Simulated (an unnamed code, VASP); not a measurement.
## Two plane-wave programs on Ge

```
CELL_PARAMETERS angstrom
0.00000 2.97021 2.89949
2.97021 0.00000 2.89949
2.97021 2.97021 0.00000
ATOMIC_POSITIONS crystal
Ge 0.50000 0.50000 0.50000
Ge 0.75000 0.75000 0.75000
```

Change from the starting cell: strain +0.050 along x and y, +0.025 along z, atoms carried along.

Alike in both runs: task single point; functional r2SCAN; k mesh 10 × 10 × 10; occupations gaussian, width 0.05 eV; no spin polarisation.

```csv
,VASP,unnamed code
version,VASP 6.6.1,unnamed code
potentials or method,"VASP PAW PBE potentials, release 64 (Ge_d)","scalar-relativistic, plane waves, PAW"
plane-wave cutoff (eV),520,500
valence electrons in the cell,28,28
```

The unnamed code gave:

```
gap on the k mesh at the Fermi level (eV)                     : 0.13
least direct gap on the mesh (eV)                             : 0.18
pressure (GPa)                                                : -6.1
traceless stress, the component that is largest in VASP (GPa) : 1.11
```

Problem. What did VASP give for the same quantities?

Solution. gap on the k mesh at the Fermi level (eV): 0.12; least direct gap on the mesh (eV): 0.18; pressure (GPa): -6.1; traceless stress, the component that is largest in VASP (GPa): 1.09.

VASP's potentials were made for PBE, not for r2SCAN.

How long it took:

|  | VASP | unnamed code |
| --- | --- | --- |
| wall time | not given | 5.3 s |
| run on | 1 core | 1 thread |
| processor | AMD EPYC 9R45 (Zen 5) | Intel Xeon 6975P-C (Granite Rapids) |
| launch command | `mpirun -np 1 vasp_std > vasp.out` | `dft run input.yaml --threads 1 --pin off --max-ram 2560MiB --backend cpu --events-out ev --progress --plain --runs-dir out` |

Each time is that of a single run on a shared host, so it is rough. A time includes anything else that the run computed. The unnamed code was a development build.
